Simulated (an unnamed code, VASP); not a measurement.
Ga3AsN2: VASP beside the unnamed code

```
Ga As N
1.0
     3.61347    0.00000    0.00000
    -1.80674    3.12936    0.00000
     0.00000    0.00000    8.85117
Ga As N
3 1 2
Direct
  0.66667 0.33333 0.83333
  0.00000 0.00000 0.50000
  0.33333 0.66667 0.16667
  0.00000 0.00000 0.00000
  0.33333 0.66667 0.66667
  0.66667 0.33333 0.33333
```

Alike in both runs: task relaxation of cell and atoms; functional PBE; k mesh 6 × 6 × 2; occupations gaussian, width 0.1 eV; no spin polarisation.

```csv
,VASP,unnamed code
version,VASP 6.6.1,unnamed code
potentials or method,"VASP PAW PBE potentials, release 64 (Ga_d, As, N), cutoff 600 eV","scalar-relativistic, plane waves, PAW"
valence electrons in the cell,54,64
```

```tsv
	VASP	unnamed code	unnamed code less VASP
gap on the k mesh at the Fermi level, each at its own relaxed structure (eV)	none	none	-
relaxed volume (Å³/atom)	13.04	13.00	-0.032
relaxed cell length with the largest relative difference (Å)	3.202	3.196	-0.0055
```

A gap of «none» marks a metal or a gap that the smearing closes. VASP's potentials hold 54 valence electrons a cell and the unnamed code's 64, so a difference there can come from the potentials and not from the codes.

Noted on VASP's run: the volume moved by over 15 %.

Cost of the runs:

|  | VASP | unnamed code |
| --- | --- | --- |
| wall time | not given | 83 s |
| run on | 1 core | 1 thread |
| processor | Intel Xeon 6975P-C (Granite Rapids) | Intel Xeon at 2.5 GHz (Skylake/Cascade Lake) |
| launch command | `mpirun -np 1 vasp_std > vasp.out` | `dft run input.yaml --threads 1 --pin off --max-ram 2560MiB --backend cpu --events-out ev --progress --plain --runs-dir out` |

Each run was timed once on a shared host, so it is rough. The unnamed code's time covers its whole relaxation, of 9 steps. The unnamed code was a development build. These times show the scale of the cost.
